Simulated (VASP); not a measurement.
Crystal: Co.

```
CELL_PARAMETERS angstrom
2.50710 0.00000 0.00000
-1.25355 2.17121 0.00000
0.00000 0.00000 4.06860
ATOMIC_POSITIONS crystal
Co 0.33333 0.66667 0.25000
Co 0.66667 0.33333 0.75000
```

* Program: VASP 6.6.1
* Task: relaxation of cell and atoms
* Functional: PBE
* Potentials or basis: VASP PAW PBE potentials, release 64 (Co)
* Cutoff: 600 eV
* k mesh: 14 × 14 × 8
* Occupations: fermi-dirac, width 0.1 eV
* Spin: no spin polarisation

At the start: pressure -14.6 GPa; volume 11.07 Å³/atom.

Q: How do energy, volume and symmetry change on relaxing?

A: Over 6 steps the energy falls by 36.7 meV/atom and the volume is 10.32 Å³/atom (-6.8 %); space group P6_3/mmc (No. 194, to 0.05 Å).

The path:
| step | energy change (eV) | largest force (eV/Å) | pressure (GPa) | volume (Å³) |
| --- | --- | --- | --- | --- |
| 1 | 0.0000 | 0.0000 | -14.55 | 22.15 |
| 2 | 0.0352 | 0.0000 | 23.93 | 19.08 |
| 3 | -0.0732 | 0.0000 | -0.23 | 20.67 |
| 4 | -0.0732 | 0.0000 | 0.17 | 20.64 |
| 5 | -0.0735 | 0.0000 | 0.11 | 20.65 |
| 6 | -0.0735 | 0.0000 | 0.08 | 20.65 |

Final structure:
```yaml
crystal:
  lattice:
    - [2.45526, 0.00000, 0.00000]
    - [-1.22763, 2.12632, 0.00000]
    - [0.00000, 0.00000, 3.95489]
  atoms:
    - { symbol: Co, position: [0.33333, 0.66667, 0.25000] }
    - { symbol: Co, position: [0.66667, 0.33333, 0.75000] }
```

Caveat: the run has no spin polarisation.

Time and hardware: the PBE cell relaxation behind this (2 atoms in its input) took 50 s of wall time on one MPI rank of Intel Xeon 6975P-C (Granite Rapids). The command was `mpirun -np 1 vasp_std > vasp.out`. The host was shared, so the time is rough.
